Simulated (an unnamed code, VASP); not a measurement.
BiTe4: VASP beside the unnamed code

```
Bi Te
1.0
    -3.06745    3.06745    4.69416
     3.06745   -3.06745    4.69416
     3.06745    3.06745   -4.69416
Bi Te
1 4
Direct
  0.00000 0.00000 0.00000
  0.34267 0.34267 0.00000
  0.65733 0.65733 0.00000
  0.50000 0.00000 0.50000
  0.00000 0.50000 0.50000
```

Change from the starting cell: species swapped into the PbF4 type (I4/mmm, No. 139).

Alike in both runs: functional PBE; k mesh 10 × 10 × 10; occupations gaussian, width 0.1 eV; no spin polarisation.

The unnamed code relaxed the structure, and its values are those at the end. VASP's run is a single point on that final structure, the one shown.

|  | VASP | unnamed code |
| --- | --- | --- |
| version | VASP 6.6.1 | unnamed code |
| potentials or method | VASP PAW PBE potentials, release 64 (Bi_d, Te) | scalar-relativistic, plane waves, PAW |
| plane-wave cutoff (eV) | 520 | 420 |
| valence electrons in the cell | 39 | 79 |

|  | VASP | unnamed code | unnamed code less VASP |
| --- | --- | --- | --- |
| gap on the k mesh at the Fermi level (eV) | none | none | - |
| pressure (GPa) | -0.1 | 0.0 | +0.05 |
| rms of the force components (eV/Å) | 0.005 | 0.002 | -0.0025 |

A gap of «none» marks a metal or a gap that the smearing closes. VASP's potentials hold 39 valence electrons a cell and the unnamed code's 79, so a difference there can come from the potentials and not from the codes.

Spin-orbit coupling is off throughout.

Run times:

|  | VASP | unnamed code |
| --- | --- | --- |
| wall time | not given | 6.5 min |
| run on | 1 core | 1 thread |
| processor | Intel Xeon 6975P-C (Granite Rapids) | Intel Xeon at 2.5 GHz (Skylake/Cascade Lake) |
| launch command | `mpirun -np 1 vasp_std > vasp.out` | `dft run input.yaml --threads 1 --pin off --max-ram 2560MiB --backend cpu --events-out ev --progress --plain --runs-dir out` |

Each time is that of a single run on a shared host, so it is rough. The unnamed code's time covers its whole relaxation, of 4 steps. The unnamed code was a development build.
